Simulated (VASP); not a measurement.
# Al in VASP: single point with PBE

Aim: the single point of Al with PBE.

Program: VASP 6.6.1. These are calculated values, not measurements. Logs are shortened: lines on timing, memory, paths and dates and some standing lists are left out, and cuts for length are marked.

### 1 The cell of the first run

The cell holds a slab with vacuum, 17 atoms: a = 5.728 Å, b = 5.728 Å, c = 18.075 Å, α = 90.00°, β = 90.00°, γ = 90.00°.

### 2 Single point, PBE

INCAR reads:

```
PREC = Accurate
ENCUT = 400
EDIFF = 1E-6
ISMEAR = -1
SIGMA = 0.15
LREAL = False
LASPH = True
NELM = 120
ALGO = Normal
ISIF = 2
LWAVE = False
LCHARG = True
GGA = PE
LELF = True
LVHAR = True
NBANDS = 40
GGA_COMPAT = False
NELMDL = -8
```

KPOINTS reads:

```
regular mesh
0
Gamma
  3 3 1
```

POSCAR reads:

```
Al
1.0
    5.7275650000      0.0000000000      0.0000000000
    0.0000000000      5.7275650000      0.0000000000
    0.0000000000      0.0000000000     18.0750000000
Al
17
Direct
    0.2499999564      0.2499999564      0.0553250346
    0.7500000436      0.2499999564      0.0553250346
    0.2499999564      0.7500000436      0.0553250346
    0.7500000436      0.7500000436      0.0553250346
    0.0007346927      0.0010795163      0.1668414938
    0.5014336808      0.0016724385      0.1681718949
    0.0009707441      0.5008646781      0.1687195574
    0.5006693071      0.5004898242      0.1666912863
    0.2575017481      0.2645799742      0.2844804426
    0.7479304032      0.2495784858      0.2843039557
    0.2627835738      0.7636674573      0.2861370401
    0.7634869268      0.7575645148      0.2838142185
    0.0187795337      0.0176053873      0.3869706777
    0.3006808303     -0.1962670000      0.4771450622
    0.0090668548      0.5099952598      0.3948752420
    0.5176620431      0.5227357525      0.3875192254
    0.6159488369      0.1186526910      0.4422137206
```

Potentials or basis: VASP PAW PBE potentials, release 64 (Al).

Started as:

```console
> cat potpaw_PBE.64/Al/POTCAR > POTCAR
> mpirun -np 1 vasp_std > vasp.out
```

OUTCAR:

```text
PREC = Accurate
   ENCUT = 400
   EDIFF = 1E-6
   ISMEAR = -1
   LREAL = False
   LASPH = True
   NELM = 120
   ISIF = 2
   GGA = PE
   NELMDL = -8

 ion  position               nearest neighbor table
   1  0.250  0.250  0.055-   5 2.85   8 2.86   2 2.86   3 2.86   2 2.86   3 2.86   6 2.87   7 2.88

   2  0.750  0.250  0.055-   8 2.85   5 2.86   1 2.86   4 2.86   4 2.86   1 2.86   6 2.87   7 2.89

   3  0.250  0.750  0.055-   8 2.86   5 2.86   1 2.86   4 2.86   4 2.86   1 2.86   7 2.88   6 2.88

   4  0.750  0.750  0.055-   8 2.85   5 2.86   2 2.86   3 2.86   2 2.86   3 2.86   6 2.87   7 2.88

   5  0.001  0.001  0.167-   1 2.85   2 2.86   3 2.86   6 2.86   4 2.86   7 2.86   7 2.87   6 2.87
                            12 2.87  10 2.94  11 2.96   9 2.99
   6  0.501  0.002  0.168-   8 2.86   5 2.86   2 2.87   5 2.87   8 2.87   1 2.87   4 2.87  11 2.88
                             3 2.88  10 2.90  12 2.93   9 2.94
   7  0.001  0.501  0.169-   8 2.86   5 2.86   5 2.87   8 2.87   3 2.88   1 2.88   4 2.88   2 2.89
                            12 2.89   9 2.89  10 2.92  11 3.00
   8  0.501  0.500  0.167-   4 2.85   2 2.85   3 2.86   6 2.86   1 2.86   7 2.86   7 2.87   6 2.87
                             9 2.88  10 2.93  11 2.96  12 2.99
   9  0.258  0.265  0.284-  13 2.70  16 2.81  10 2.81  15 2.83  11 2.86  11 2.87   8 2.88   7 2.89
                            10 2.92   6 2.94   5 2.99
  10  0.748  0.250  0.284-  13 2.76  16 2.77   9 2.81  12 2.82   6 2.90  15 2.91  12 2.91   9 2.92
                             7 2.92   8 2.93   5 2.94  17 3.05
  11  0.263  0.764  0.286-  13 2.72  16 2.72  15 2.84   9 2.86  12 2.86  12 2.87   9 2.87   6 2.88
                             5 2.96   8 2.96   7 3.00
  12  0.763  0.758  0.284-  16 2.70  13 2.80  10 2.82  15 2.83  11 2.86  11 2.87   5 2.87   7 2.89
                            10 2.91   6 2.93   8 2.99
  13  0.019  0.018  0.387-  17 2.58  14 2.60   9 2.70  11 2.72  10 2.76  12 2.80  15 2.82  15 2.91

  14  0.301  0.804  0.477-  16 2.60  13 2.60  17 2.63  15 2.80
  15  0.009  0.510  0.395-  14 2.80  16 2.82  13 2.82   9 2.83  12 2.83  11 2.84  10 2.91  13 2.91
                            16 2.92  17 3.29
  16  0.518  0.523  0.388-  17 2.58  14 2.60  12 2.70  11 2.72  10 2.77   9 2.81  15 2.82  15 2.92

  17  0.616  0.119  0.442-  16 2.58  13 2.58  14 2.63  10 3.05  15 3.29

  LATTYP: Found a simple tetragonal cell.
 ALAT       =     5.7275650000
 C/A-ratio  =     3.1557913354

  Lattice vectors:

 A1 = (   5.7275650000,   0.0000000000,   0.0000000000)
 A2 = (   0.0000000000,   5.7275650000,   0.0000000000)
 A3 = (   0.0000000000,   0.0000000000,  18.0750000000)

Analysis of symmetry for initial positions (statically):
=====================================================================
 Subroutine PRICEL returns:
 Original cell was already a primitive cell.

 Routine SETGRP: Setting up the symmetry group for a
 simple tetragonal supercell.

 Subroutine GETGRP returns: Found  1 space group operations
 (whereof  1 operations were pure point group operations)
 out of a pool of 16 trial point group operations.

The static configuration has the point symmetry C_1 .

Analysis of symmetry for dynamics (positions and initial velocities):
=====================================================================
 Subroutine PRICEL returns:
 Original cell was already a primitive cell.

 Routine SETGRP: Setting up the symmetry group for a
 simple tetragonal supercell.

 Subroutine GETGRP returns: Found  1 space group operations
 (whereof  1 operations were pure point group operations)
 out of a pool of 16 trial point group operations.

The dynamic configuration has the point symmetry C_1 .

 Subroutine INISYM returns: Found  1 space group operations
 (whereof  1 operations are pure point group operations),
 and found     1 'primitive' translations

----------------------------------------------------------------------------------------

                                     Primitive cell

  volume of cell :     592.9504

  direct lattice vectors                    reciprocal lattice vectors
     5.727565000  0.000000000  0.000000000     0.174594265  0.000000000  0.000000000
     0.000000000  5.727565000  0.000000000     0.000000000  0.174594265  0.000000000
     0.000000000  0.000000000 18.075000000     0.000000000  0.000000000  0.055325035

  length of vectors
     5.727565000  5.727565000 18.075000000     0.174594265  0.174594265  0.055325035

  position of ions in fractional coordinates (direct lattice)
     0.249999956  0.249999956  0.055325035
     0.750000044  0.249999956  0.055325035
     0.249999956  0.750000044  0.055325035
     0.750000044  0.750000044  0.055325035
     0.000734693  0.001079516  0.166841494
     0.501433681  0.001672439  0.168171895
[... 9 lines left out ...]
     0.517662043  0.522735752  0.387519225
     0.615948837  0.118652691  0.442213721

  ion indices of the primitive-cell ions
   primitive index   ion index
                 1           1
                 2           2
                 3           3
                 4           4
                 5           5
                 6           6
[... 9 lines left out ...]
                16          16
                17          17

----------------------------------------------------------------------------------------

 KPOINTS: regular mesh

Automatic generation of k-mesh.
 Grid dimensions read from file:
 generate k-points for:    3    3    1

 Generating k-lattice:

  Cartesian coordinates                     Fractional coordinates (reciprocal lattice)
     0.058198088  0.000000000  0.000000000     0.333333333  0.000000000  0.000000000
     0.000000000  0.058198088  0.000000000     0.000000000  0.333333333  0.000000000
     0.000000000  0.000000000  0.055325035     0.000000000  0.000000000  1.000000000

  Length of vectors
     0.058198088  0.058198088  0.055325035

  Shift w.r.t. Gamma in fractional coordinates (k-lattice)
     0.000000000  0.000000000  0.000000000

 Subroutine IBZKPT returns following result:
 ===========================================

 Found      5 irreducible k-points:

 Following reciprocal coordinates:
            Coordinates               Weight
  0.000000  0.000000  0.000000      1.000000
  0.333333  0.000000  0.000000      2.000000
  0.000000  0.333333  0.000000      2.000000
  0.333333  0.333333  0.000000      2.000000
 -0.333333  0.333333  0.000000      2.000000
   k-points           NKPTS =      5   k-points in BZ     NKDIM =      5   number of bands    NBANDS=     40
   number of dos      NEDOS =    301   number of ions     NIONS =     17
   total plane-waves  NPLWV = 192000
   dimension x,y,z NGX =    40 NGY =   40 NGZ =  120
   dimension x,y,z NGXF=    80 NGYF=   80 NGZF=  240
   ions per type =              17
   NGX,Y,Z   is equivalent  to a cutoff of  11.61, 11.61, 11.04 a.u.
   NGXF,Y,Z  is equivalent  to a cutoff of  23.22, 23.22, 22.07 a.u.
 SYSTEM =  unknown system
   PREC   = accura    normal or accurate (medium, high low for compatibility)
   ISTART =      0    job   : 0-new  1-cont  2-samecut
   ICHARG =      2    charge: 1-file 2-atom 10-const
   ISPIN  =      1    spin polarized calculation?
   LNONCOLLINEAR =      F non collinear calculations
   LSORBIT =      F    spin-orbit coupling
   LASPH  =      T    aspherical Exc in radial PAW
   ENCUT  =  400.0 eV  29.40 Ry    5.42 a.u.   9.34  9.34 29.48*2*pi/ulx,y,z
   NELM   =    120;   NELMIN=  2; NELMDL= -8     # of ELM steps
   EDIFF  = 0.1E-05   stopping-criterion for ELM
   LREAL  =      F    real-space projection
   EDIFFG = 0.1E-04   stopping-criterion for IOM
   NSW    =      0    number of steps for IOM
   IBRION =     -1    ionic relax: 0-MD 1-quasi-New 2-CG
   NFREE  =      0    steps in history (QN), initial steepest desc. (CG)
   ISIF   =      2    stress and relaxation
   ISYM   =      2    0-nonsym 1-usesym 2-fastsym
   POTIM  = 0.5000    time-step for ionic-motion
   TEBEG  =    0.0;   TEEND  =   0.0 temperature during run
   PSTRESS=    0.0 pullay stress
   NELECT =      51.0000    total number of electrons
   NUPDOWN=      -1.0000    fix difference up-down
   EMIN   =  10.00;   EMAX   =-10.00  energy-range for DOS
   EFERMI =   0.00;   METHOD = LEGACY
   ISMEAR =    -1;   SIGMA  =   0.15  broadening in eV -4-tet -1-fermi 0-gaus
   EFERMI_NEDOS =   21; number of points for ismear=-14 and -15
   IALGO  =     38    algorithm
   IMIX   =      4    mixing-type and parameters
     AMIX     =   0.40;   BMIX     =  1.00
     AMIX_MAG =   1.60;   BMIX_MAG =  1.00
  volume/ion in A,a.u.               =      34.88       235.38
  Fermi-wavevector in a.u.,A,eV,Ry     =   0.722646  1.365602  7.105191  0.522217
  Thomas-Fermi vector in A             =   1.812661
   LORBIT       =      0    0 simple, 1 ext, 2 COOP (PROOUT), +10 PAW based schemes
   GGA     = PE    functional components
   LHFCALC =     F    Hartree Fock is set to
   AEXX    =    0.0000 exact exchange contribution
   IVDW    =     0    specifies the selected vdW correction
   LEPSILON=     F    determine dielectric tensor
   LRPA    =     F    only Hartree local field effects (RPA)
 non-spin polarized calculation
  energy-cutoff  :      400.00
  volume of cell :      592.95
 maximum number of plane-waves:     10783
 NGX is ok and might be reduce to    40

 number of electron      51.0000000 magnetization

 Free energy of the ion-electron system (eV)
  ---------------------------------------------------
  ext. energy  EPLUGINS =         0.00000000
  ---------------------------------------------------
  free energy    TOTEN  =       -59.39173833 eV

  energy without entropy =      -58.87695329  energy(sigma->0) =      -59.13434581

 E-fermi :   1.6103     XC(G=0):  -6.0016

 val. band max:        1.5617012717   @ k =   0.3333   0.3333   0.0000
 cond. band min:       1.6828639706   @ k =   0.3333   0.3333   0.0000
 fundamental gap:      0.1211626988
 Fermi energy:         1.6103080180

 k-point     1 :       0.0000    0.0000    0.0000
  band No.  band energies     occupation
      1      -8.8257      2.00000
      2      -7.6312      2.00000
      3      -5.7542      2.00000
      4      -4.5445      2.00000
      5      -4.5339      2.00000
      6      -4.3582      2.00000
[... 29 lines left out ...]
     36       3.6638      0.00000
     37       3.6977      0.00000
[... 128 lines left out ...]
      6      -5.0405      2.00000
[... 29 lines left out ...]
     36       4.1897      0.00000
     37       4.3854      0.00000
 [bands above 37 left out]

------------------------ aborting loop because EDIFF is reached ----------------------------------------

  FORCE on cell =-STRESS in cart. coord.  units (eV):
  Direction    XX          YY          ZZ          XY          YZ          ZX
  --------------------------------------------------------------------------------------
  -------------------------------------------------------------------------------------
  Total       -4.3257876     -4.3423764      0.1203719     -1.6953329     -0.4976534     -0.5089777
  in kB      -11.6884632    -11.7332870      0.3252500     -4.5808620     -1.3446809     -1.3752797
  external PRESSURE =      -7.6988334 kB  Pullay stress =       0.0000000 kB

 VOLUME and BASIS-vectors are now :
 -----------------------------------------------------------------------------
  energy-cutoff  :      400.00
  volume of cell :      592.95
      direct lattice vectors                 reciprocal lattice vectors
     5.727565000  0.000000000  0.000000000     0.174594265  0.000000000  0.000000000
     0.000000000  5.727565000  0.000000000     0.000000000  0.174594265  0.000000000
     0.000000000  0.000000000 18.075000000     0.000000000  0.000000000  0.055325035

 POSITION                                       TOTAL-FORCE (eV/Angst)
 -----------------------------------------------------------------------------------
      1.43189      1.43189      1.00000         0.004541     -0.021408     -0.032538
      4.29567      1.43189      1.00000         0.008858      0.005960      0.005129
      1.43189      4.29567      1.00000        -0.001870      0.000363      0.028695
      4.29567      4.29567      1.00000        -0.017942      0.007584     -0.027458
      0.00421      0.00618      3.01566        -0.000067      0.001109     -0.002950
      2.87199      0.00958      3.03971         0.006038      0.004174     -0.003908
[... 9 lines left out ...]
      2.96494      2.99400      7.00441         0.054084      0.064805      0.007815
      3.52789      0.67959      7.99301        -0.154789     -0.155677     -0.181690
 -----------------------------------------------------------------------------------
    total drift:                                0.000022      0.000016     -0.000024

  FREE ENERGIE OF THE ION-ELECTRON SYSTEM (eV)
  ---------------------------------------------------
  free  energy   TOTEN  =       -59.3917383317 eV

  energy  without entropy=      -58.8769532864  energy(sigma->0) =      -59.13434581
```

Wall time 2.7 min (1 thread of Intel Xeon 8481C, shared host); peak memory 0.46 GiB.

Results:

| Item | Value |
| --- | --- |
| Free energy | -59.3917 eV |
| Largest force | 0.285 eV/Å |
| Band gap on the k mesh | zero (an odd number of electrons rules out a gap without spin polarisation) |

Forces on the atoms (eV/Å):
```
Al   0.005 -0.021 -0.033
Al   0.009  0.006  0.005
Al  -0.002  0.000  0.029
Al  -0.018  0.008 -0.027
Al   0.000  0.001 -0.003
Al   0.006  0.004 -0.004
Al   0.002  0.003  0.002
Al   0.001  0.004  0.002
Al   0.035  0.028  0.003
Al   0.020  0.014 -0.005
Al   0.020  0.018  0.023
Al   0.027  0.038  0.012
Al   0.068  0.055  0.025
Al  -0.105 -0.099  0.148
Al   0.032  0.031 -0.003
Al   0.054  0.065  0.008
Al  -0.155 -0.156 -0.182
```

Caveat: the k points lie up to 0.37 Å⁻¹ apart, too coarse for converged energies and pressures of a metal; there is no dipole correction, which matters where the two faces differ.

The gap in the log of VASP goes by the Fermi energy; the results here count the filled bands.